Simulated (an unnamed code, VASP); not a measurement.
**Two plane-wave programs on MgF**

```
Mg F
1.0
     1.82517   -4.80877    0.00000
     1.82517    4.80877    0.00000
     0.00000    0.00000    3.63483
Mg F
2 2
Cartesian
  1.8252 1.4003 2.7261
  1.8252 -1.4003 0.9087
  1.8252 4.0625 2.7261
  1.8252 -4.0625 0.9087
```

Alike in both runs: task relaxation of cell and atoms; functional PBE; k mesh 6 × 6 × 6; occupations gaussian, width 0.1 eV; no spin polarisation.

|  | VASP | unnamed code |
| --- | --- | --- |
| version | VASP 6.6.1 | unnamed code |
| potentials or method | VASP PAW PBE potentials, release 64 (Mg, F) | scalar-relativistic, plane waves, PAW |
| plane-wave cutoff (eV) | 600 | 420 |
| valence electrons in the cell | 18 | 34 |

```tsv
	VASP	unnamed code	unnamed code less VASP
gap on the k mesh at the Fermi level, each at its own relaxed structure (eV)	none	none	-
relaxed volume (Å³/atom)	13.27	15.31	+2.045
relaxed length of the cell vector where the two differ most in proportion (Å)	6.583	7.660	+1.0763
```

A gap of «none» marks a metal or a gap that the smearing closes. One of these differences is far larger than is usual between the two programs; its cause wasn't traced. VASP's potentials hold 18 valence electrons a cell and the unnamed code's 34, so a difference there can come from the potentials and not from the codes.

Noted on VASP's run: the volume moved by over 15 %.

Run times:

|  | VASP | unnamed code |
| --- | --- | --- |
| wall time | not given | 126 s |
| run on | 1 core | 1 thread |
| processor | Intel Xeon Platinum 8488C (Sapphire Rapids) | Arm Neoverse V2 |
| launch command | `mpirun -np 1 vasp_std > vasp.out` | `dft run input.yaml --threads 1 --pin off --max-ram 2560MiB --backend cpu --events-out ev --progress --plain --runs-dir out` |

Each run was timed once on a shared host, so it is rough. The unnamed code's time covers its whole relaxation, of 32 steps. The unnamed code was a development build.
